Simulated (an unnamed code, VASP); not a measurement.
## NaLi3S2 in VASP and in the unnamed code

INCAR

```
SYSTEM = NaLi3S2
  PREC = Accurate
  ENCUT = 520
  EDIFF = 1E-6
  ISMEAR = 0
  SIGMA = 0.02
  LREAL = Auto
  LASPH = .True.
  NELM = 80
  ALGO = Normal
  ISIF = 2
  LWAVE = .False.
  LCHARG = .True.
  GGA = PE
  IVDW = 12
  LELF = .True.
  LVHAR = .True.
  NBANDS = 74
```

KPOINTS

```
regular mesh
0
Gamma
  3 3 3
  0 0 0
```

Contents of POSCAR:

```
NaLi3S2
1.0
    7.2775590000      0.1037230000     -0.0358130000
    0.1033120000      7.2538910000      0.3143230000
   -0.0387420000      0.3031610000      7.3464110000
Li S Na
12 8 4
Direct
    0.0529288664      0.7434991759      0.2923413625
    0.2331150606      0.9406308282      0.5535179171
    0.5065603704      0.0244200354      0.9701172550
    0.5331328617      0.7628623939      0.3580399451
    0.1761174476      0.3610596061      0.8118144411
    0.2177702951      0.3900547702      0.4525106562
    0.4499943205      0.5817272397      0.6484346376
    0.3452463981      0.2979397388      0.1545163236
    0.5765246375      0.0865432380      0.3511584369
    0.8737034378      0.4498754272      0.4706107869
    0.6272475614      0.2129562135      0.6472636832
    0.0029222765      0.1191143259      0.3025587303
    0.1096150415      0.6372313789      0.6138603590
    0.2904657440      0.9671988412      0.2149808462
    0.5304318977      0.8977837323      0.6690053856
    0.0017686310      0.1701288829      0.6237574076
    0.0531449676      0.4418935727      0.1567580627
    0.5019368086      0.3583876390      0.8885222856
    0.7796014425      0.9156051178      0.1721198128
    0.5449322702      0.4200684318      0.3901065063
    0.8727393916      0.8460850022      0.7724752020
    0.2698530988      0.7075235889      0.9561384038
    0.7067385565      0.5734300120      0.0791602853
    0.8571750452      0.2185355099      0.9578558712
```

Input for the unnamed code:

```yaml
crystal:
  lattice:
    - [7.277559, 0.103723, -0.035813]
    - [0.103312, 7.253891, 0.314323]
    - [-0.038742, 0.303161, 7.346411]
  atoms:
    - { symbol: Li, position: [0.0529288664, 0.7434991759, 0.2923413625] }
    - { symbol: Li, position: [0.2331150606, 0.9406308282, 0.5535179171] }
    - { symbol: Li, position: [0.5065603704, 0.0244200354, 0.970117255] }
    - { symbol: Li, position: [0.5331328617, 0.7628623939, 0.3580399451] }
    - { symbol: Li, position: [0.1761174476, 0.3610596061, 0.8118144411] }
    - { symbol: Li, position: [0.2177702951, 0.3900547702, 0.4525106562] }
    - { symbol: Li, position: [0.4499943205, 0.5817272397, 0.6484346376] }
    - { symbol: Li, position: [0.3452463981, 0.2979397388, 0.1545163236] }
    - { symbol: Li, position: [0.5765246375, 0.086543238, 0.3511584369] }
    - { symbol: Li, position: [0.8737034378, 0.4498754272, 0.4706107869] }
    - { symbol: Li, position: [0.6272475614, 0.2129562135, 0.6472636832] }
    - { symbol: Li, position: [0.0029222765, 0.1191143259, 0.3025587303] }
    - { symbol: S, position: [0.1096150415, 0.6372313789, 0.613860359] }
    - { symbol: S, position: [0.290465744, 0.9671988412, 0.2149808462] }
    - { symbol: S, position: [0.5304318977, 0.8977837323, 0.6690053856] }
    - { symbol: S, position: [0.001768631, 0.1701288829, 0.6237574076] }
    - { symbol: S, position: [0.0531449676, 0.4418935727, 0.1567580627] }
    - { symbol: S, position: [0.5019368086, 0.358387639, 0.8885222856] }
    - { symbol: S, position: [0.7796014425, 0.9156051178, 0.1721198128] }
    - { symbol: S, position: [0.5449322702, 0.4200684318, 0.3901065063] }
    - { symbol: Na, position: [0.8727393916, 0.8460850022, 0.772475202] }
    - { symbol: Na, position: [0.2698530988, 0.7075235889, 0.9561384038] }
    - { symbol: Na, position: [0.7067385565, 0.573430012, 0.0791602853] }
    - { symbol: Na, position: [0.8571750452, 0.2185355099, 0.9578558712] }
basis:
  ecutwfc: 420
kpoints:
  mp_grid: { grid: [3, 3, 3] }
hamiltonian:
  xc: pbe
  dispersion: d3bj
scf:
  occupations: { method: gaussian, width: 0.02 }
  n_extra_bands: 12
output:
  forces: true
  stress: true
  eigenvalues: true
  populations: true
  dos:
    method: { smearing: { sigma: 0.1, scheme: gaussian } }
    projected: true
    de: 0.02
  write_density: true
  write_potential: true
  elf: true
  volumetric_format: npy
```

Alike in both runs: task single point; functional PBE; dispersion D3(BJ); k mesh 3 × 3 × 3; occupations gaussian, width 0.02 eV; no spin polarisation.

|  | VASP | unnamed code |
| --- | --- | --- |
| version | VASP 6.6.1 | unnamed code |
| potentials or method | VASP PAW PBE potentials, release 64 (Li_sv, S, Na_pv) | scalar-relativistic, plane waves, PAW |
| plane-wave cutoff (eV) | 520 | 420 |
| valence electrons in the cell | 112 | 120 |

|  | VASP | unnamed code | unnamed code less VASP |
| --- | --- | --- | --- |
| gap on the k mesh at the Fermi level (eV) | 3.09 | 3.09 | -0.004 |
| least direct gap on the mesh (eV) | 3.09 | 3.09 | -0.004 |
| rms of the force components (eV/Å) | 0.009 | 0.009 | -0.0007 |

Atom by atom the forces differ by 0.002 eV/Å (rms over components). VASP's potentials hold 112 valence electrons a cell and the unnamed code's 120, so a difference there can come from the potentials and not from the codes.

Noted on VASP's run: the cutoff is under 1.25 times that of the potentials, so the pressure is a little rough.

Run times:

|  | VASP | unnamed code |
| --- | --- | --- |
| wall time | not given | 59 s |
| run on | 1 core | 2 threads |
| processor | virtual AMD Turin | Arm Neoverse N1 |
| launch command | `mpirun -np 1 vasp_std > vasp.out` | `dft run input.yaml --threads 2 --pin off --max-ram 5120MiB --backend cpu --events-out ev --progress --plain --runs-dir out` |

Each run was timed once on a host shared with other jobs, which can slow it. A time includes anything else that the run computed. The unnamed code was a development build.
